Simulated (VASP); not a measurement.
# SrCd3 (Fm-3m) in VASP: a series of runs

SrCd3 is run at these levels: LDA; tasks: single point.

Everything below comes from runs of VASP 6.6.1. Logs are shortened: lines on timing, memory, paths and dates and some standing lists are left out, and cuts for length are marked.

**1. The cell of the first run**

Symmetry: Fm-3m, No. 225, cubic system. Conventional cell: a = 7.172 Å, b = 7.172 Å, c = 7.172 Å, α = 90.00°, β = 90.00°, γ = 90.00°. Within 4.1 Å of Sr (site symmetry m-3m) lie 14 Cd at 3.11 to 3.59 Å. Cd (site symmetry m-3m) has 8 Cd at 3.11 Å and 6 Sr at 3.59 Å within 4.1 Å. Within 4.1 Å of Cd (site symmetry -43m) lie 4 Sr at 3.11 Å and 10 Cd at 3.11 to 3.59 Å.

**2. Single point, LDA**

INCAR reads:

```
ALGO = Normal
EDIFF = 1E-6
ENCUT = 500
GGA_COMPAT = False
ISIF = 2
ISMEAR = -1
LASPH = True
LCHARG = False
LREAL = False
LWAVE = False
NBANDS = 31
NELM = 120
PREC = Accurate
SIGMA = 0.1
```

KPOINTS reads:

```
k-points
0
Gamma
  6 6 6
```

POSCAR reads:

```
SrCd3
1.0
    0.0000000000      3.5857967717      3.5857967717
    3.5857967717      0.0000000000      3.5857967717
    3.5857967717      3.5857967717      0.0000000000
Sr Cd
1 3
Direct
    0.0000000000      0.0000000000      0.0000000000
    0.5000000000      0.5000000000      0.5000000000
    0.2500000000      0.2500000000      0.2500000000
    0.7500000000      0.7500000000      0.7500000000
```

Potentials or basis: VASP PAW LDA potentials, release 64 (Sr_sv, Cd).

Started as:

```bash
$ cat potpaw_LDA.64/Sr_sv/POTCAR potpaw_LDA.64/Cd/POTCAR > POTCAR
$ mpirun -np 1 vasp_std > vasp.out
```

OUTCAR:

```text
EDIFF = 1E-6
   ENCUT = 500
   ISIF = 2
   ISMEAR = -1
   LASPH = True
   LREAL = False
   NELM = 120
   PREC = Accurate

 ion  position               nearest neighbor table
   1  0.000  0.000  0.000-   4 3.11   4 3.11   4 3.11   3 3.11   4 3.11   3 3.11   3 3.11   3 3.11
                             2 3.59   2 3.59   2 3.59   2 3.59   2 3.59   2 3.59
   2  0.500  0.500  0.500-   3 3.11   3 3.11   3 3.11   3 3.11   4 3.11   4 3.11   4 3.11   4 3.11
                             1 3.59   1 3.59   1 3.59   1 3.59   1 3.59   1 3.59
   3  0.250  0.250  0.250-   1 3.11   1 3.11   1 3.11   1 3.11   2 3.11   2 3.11   2 3.11   2 3.11
                             4 3.59   4 3.59   4 3.59   4 3.59   4 3.59   4 3.59
   4  0.750  0.750  0.750-   2 3.11   2 3.11   2 3.11   1 3.11   2 3.11   1 3.11   1 3.11   1 3.11
                             3 3.59   3 3.59   3 3.59   3 3.59   3 3.59   3 3.59

  LATTYP: Found a face centered cubic cell.
 ALAT       =     7.1715935434

  Lattice vectors:

 A1 = (   0.0000000000,   3.5857967717,   3.5857967717)
 A2 = (   3.5857967717,   0.0000000000,   3.5857967717)
 A3 = (   3.5857967717,   3.5857967717,   0.0000000000)

Analysis of symmetry for initial positions (statically):
=====================================================================
 Subroutine PRICEL returns:
 Original cell was already a primitive cell.

 Routine SETGRP: Setting up the symmetry group for a
 face centered cubic supercell.

 Subroutine GETGRP returns: Found 48 space group operations
 (whereof 48 operations were pure point group operations)
 out of a pool of 48 trial point group operations.

The static configuration has the point symmetry O_h .

Analysis of symmetry for dynamics (positions and initial velocities):
=====================================================================
 Subroutine PRICEL returns:
 Original cell was already a primitive cell.

 Routine SETGRP: Setting up the symmetry group for a
 face centered cubic supercell.

 Subroutine GETGRP returns: Found 48 space group operations
 (whereof 48 operations were pure point group operations)
 out of a pool of 48 trial point group operations.

The dynamic configuration has the point symmetry O_h .

 Subroutine INISYM returns: Found 48 space group operations
 (whereof 48 operations are pure point group operations),
 and found     1 'primitive' translations

----------------------------------------------------------------------------------------

                                     Primitive cell

  volume of cell :      92.2119

  direct lattice vectors                    reciprocal lattice vectors
     0.000000000  3.585796772  3.585796772    -0.139439023  0.139439023  0.139439023
     3.585796772  0.000000000  3.585796772     0.139439023 -0.139439023  0.139439023
     3.585796772  3.585796772  0.000000000     0.139439023  0.139439023 -0.139439023

  length of vectors
     5.071082426  5.071082426  5.071082426     0.241515473  0.241515473  0.241515473

  position of ions in fractional coordinates (direct lattice)
     0.000000000  0.000000000  0.000000000
     0.500000000  0.500000000  0.500000000
     0.250000000  0.250000000  0.250000000
     0.750000000  0.750000000  0.750000000

  ion indices of the primitive-cell ions
   primitive index   ion index
                 1           1
                 2           2
                 3           3
                 4           4

----------------------------------------------------------------------------------------

 KPOINTS: k-points

Automatic generation of k-mesh.
 Grid dimensions read from file:
 generate k-points for:    6    6    6

 Generating k-lattice:

  Cartesian coordinates                     Fractional coordinates (reciprocal lattice)
    -0.023239837  0.023239837  0.023239837     0.166666667  0.000000000  0.000000000
     0.023239837 -0.023239837  0.023239837     0.000000000  0.166666667  0.000000000
     0.023239837  0.023239837 -0.023239837     0.000000000  0.000000000  0.166666667

  Length of vectors
     0.040252579  0.040252579  0.040252579

  Shift w.r.t. Gamma in fractional coordinates (k-lattice)
     0.000000000  0.000000000  0.000000000

 Subroutine IBZKPT returns following result:
 ===========================================

 Found     16 irreducible k-points:

 Following reciprocal coordinates:
            Coordinates               Weight
  0.000000  0.000000  0.000000      1.000000
  0.166667  0.000000  0.000000      8.000000
  0.333333  0.000000  0.000000      8.000000
  0.500000  0.000000  0.000000      4.000000
  0.166667  0.166667  0.000000      6.000000
  0.333333  0.166667  0.000000     24.000000
[... 8 lines left out ...]
 -0.333333  0.333333  0.166667     24.000000
 -0.333333  0.500000  0.166667     12.000000
   k-points           NKPTS =     16   k-points in BZ     NKDIM =     16   number of bands    NBANDS=     31
   number of dos      NEDOS =    301   number of ions     NIONS =      4
   total plane-waves  NPLWV =  64000
   dimension x,y,z NGX =    40 NGY =   40 NGZ =   40
   dimension x,y,z NGXF=    80 NGYF=   80 NGZF=   80
   ions per type =               1   3
   NGX,Y,Z   is equivalent  to a cutoff of  13.11, 13.11, 13.11 a.u.
   NGXF,Y,Z  is equivalent  to a cutoff of  26.23, 26.23, 26.23 a.u.
 SYSTEM =  unknown system
   PREC   = accura    normal or accurate (medium, high low for compatibility)
   ISTART =      0    job   : 0-new  1-cont  2-samecut
   ICHARG =      2    charge: 1-file 2-atom 10-const
   ISPIN  =      1    spin polarized calculation?
   LNONCOLLINEAR =      F non collinear calculations
   LSORBIT =      F    spin-orbit coupling
   LASPH  =      T    aspherical Exc in radial PAW
   ENCUT  =  500.0 eV  36.75 Ry    6.06 a.u.   9.25  9.25  9.25*2*pi/ulx,y,z
   NELM   =    120;   NELMIN=  2; NELMDL= -5     # of ELM steps
   EDIFF  = 0.1E-05   stopping-criterion for ELM
   LREAL  =      F    real-space projection
   EDIFFG = 0.1E-04   stopping-criterion for IOM
   NSW    =      0    number of steps for IOM
   IBRION =     -1    ionic relax: 0-MD 1-quasi-New 2-CG
   NFREE  =      0    steps in history (QN), initial steepest desc. (CG)
   ISIF   =      2    stress and relaxation
   ISYM   =      2    0-nonsym 1-usesym 2-fastsym
   POTIM  = 0.5000    time-step for ionic-motion
   TEBEG  =    0.0;   TEEND  =   0.0 temperature during run
   PSTRESS=    0.0 pullay stress
   NELECT =      46.0000    total number of electrons
   NUPDOWN=      -1.0000    fix difference up-down
   EMIN   =  10.00;   EMAX   =-10.00  energy-range for DOS
   EFERMI =   0.00;   METHOD = LEGACY
   ISMEAR =    -1;   SIGMA  =   0.10  broadening in eV -4-tet -1-fermi 0-gaus
   EFERMI_NEDOS =   21; number of points for ismear=-14 and -15
   IALGO  =     38    algorithm
   IMIX   =      4    mixing-type and parameters
     AMIX     =   0.40;   BMIX     =  1.00
     AMIX_MAG =   1.60;   BMIX_MAG =  1.00
  volume/ion in A,a.u.               =      23.05       155.57
  Fermi-wavevector in a.u.,A,eV,Ry     =   1.298370  2.453563 22.936217  1.685764
  Thomas-Fermi vector in A             =   2.429703
   LORBIT       =      0    0 simple, 1 ext, 2 COOP (PROOUT), +10 PAW based schemes
   GGA     = CA    functional components
   LHFCALC =     F    Hartree Fock is set to
   AEXX    =    0.0000 exact exchange contribution
   IVDW    =     0    specifies the selected vdW correction
   LEPSILON=     F    determine dielectric tensor
   LRPA    =     F    only Hartree local field effects (RPA)
 non-spin polarized calculation
  energy-cutoff  :      500.00
  volume of cell :       92.21
 maximum number of plane-waves:      2362
 NGX is ok and might be reduce to    40

 number of electron      45.9999983 magnetization

 Free energy of the ion-electron system (eV)
  ---------------------------------------------------
  ext. energy  EPLUGINS =         0.00000000
  ---------------------------------------------------
  free energy    TOTEN  =        -7.52599809 eV

  energy without entropy =       -7.47806431  energy(sigma->0) =       -7.50203120

 E-fermi :   2.9197     XC(G=0): -10.9913

 val. band max:        2.8371898473   @ k =  -0.3333   0.1667   0.0000
 cond. band min:       2.9973957724   @ k =   0.1667   0.0000   0.0000
 fundamental gap:      0.1602059251
 Fermi energy:         2.9196760711

 k-point     1 :       0.0000    0.0000    0.0000
  band No.  band energies     occupation
      1     -32.0179      2.00000
      2     -14.2933      2.00000
      3     -14.2933      2.00000
      4     -14.2933      2.00000
      5      -6.3469      2.00000
      6      -6.3469      2.00000
[... 23 lines left out ...]
     30       6.4296      0.00000
     31       9.4012      0.00000

 k-point     2 :       0.1667    0.0000    0.0000
  band No.  band energies     occupation
      1     -32.0173      2.00000
      2     -14.3078      2.00000
      3     -14.2946      2.00000
      4     -14.2946      2.00000
      5      -6.2836      2.00000
      6      -6.2836      2.00000
[... 23 lines left out ...]
     30       7.8528      0.00000
     31       8.2047      0.00000

 k-point     3 :       0.3333    0.0000    0.0000
  band No.  band energies     occupation
      1     -32.0163      2.00000
      2     -14.3359      2.00000
      3     -14.2972      2.00000
      4     -14.2972      2.00000
      5      -6.1856      2.00000
      6      -6.1472      2.00000
[... 23 lines left out ...]
     30       8.0457      0.00000
     31       9.4822      0.00000

 k-point     4 :       0.5000    0.0000    0.0000
  band No.  band energies     occupation
      1     -32.0157      2.00000
      2     -14.3494      2.00000
      3     -14.2986      2.00000
      4     -14.2986      2.00000
      5      -6.1577      2.00000
      6      -6.1577      2.00000
[... 363 lines left out ...]
     30       8.0087      0.00000
     31      10.2620      0.00000

 k-point    15 :      -0.3333    0.3333    0.1667
  band No.  band energies     occupation
      1     -32.0153      2.00000
      2     -14.3332      2.00000
      3     -14.3192      2.00000
      4     -14.3021      2.00000
      5      -6.2008      2.00000
      6      -6.1883      2.00000
[... 23 lines left out ...]
     30       9.4859      0.00000
     31      10.1971      0.00000

 k-point    16 :      -0.3333    0.5000    0.1667
  band No.  band energies     occupation
      1     -32.0151      2.00000
      2     -14.3381      2.00000
      3     -14.3140      2.00000
      4     -14.3043      2.00000
      5      -6.2081      2.00000
      6      -6.1980      2.00000
[... 23 lines left out ...]
     30      10.2509      0.00000
     31      10.3492      0.00000

------------------------ aborting loop because EDIFF is reached ----------------------------------------

  FORCE on cell =-STRESS in cart. coord.  units (eV):
  Direction    XX          YY          ZZ          XY          YZ          ZX
  --------------------------------------------------------------------------------------
  -------------------------------------------------------------------------------------
  Total        0.5091170      0.5091170      0.5091170     -0.0000000     -0.0000000      0.0000000
  in kB        8.8458823      8.8458823      8.8458823     -0.0000000     -0.0000000      0.0000000
  external PRESSURE =       8.8458823 kB  Pullay stress =       0.0000000 kB

 VOLUME and BASIS-vectors are now :
 -----------------------------------------------------------------------------
  energy-cutoff  :      500.00
  volume of cell :       92.21
      direct lattice vectors                 reciprocal lattice vectors
     0.000000000  3.585796772  3.585796772    -0.139439023  0.139439023  0.139439023
     3.585796772  0.000000000  3.585796772     0.139439023 -0.139439023  0.139439023
     3.585796772  3.585796772  0.000000000     0.139439023  0.139439023 -0.139439023

 POSITION                                       TOTAL-FORCE (eV/Angst)
 -----------------------------------------------------------------------------------
      0.00000      0.00000      0.00000        -0.000000      0.000000     -0.000000
      3.58580      3.58580      3.58580        -0.000000      0.000000     -0.000000
      1.79290      1.79290      1.79290         0.000000      0.000000      0.000000
      5.37870      5.37870      5.37870        -0.000000     -0.000000     -0.000000
 -----------------------------------------------------------------------------------
    total drift:                               -0.000000      0.000000      0.000000

  FREE ENERGIE OF THE ION-ELECTRON SYSTEM (eV)
  ---------------------------------------------------
  free  energy   TOTEN  =        -7.5259980869 eV

  energy  without entropy=       -7.4780643117  energy(sigma->0) =       -7.50203120
```

Run time: 71 s. Hardware: 1 thread of Intel Xeon 8481C, shared host; peak memory 0.21 GiB.

Results:

* Free energy: -7.5260 eV
* Pressure: 0.9 GPa
* Band gap on the k mesh: zero (bands 23 and 24 overlap by 1.54 eV)

(Continued in part 2 of 2.)

The gap in the log of VASP goes by the Fermi energy; the results here count the filled bands.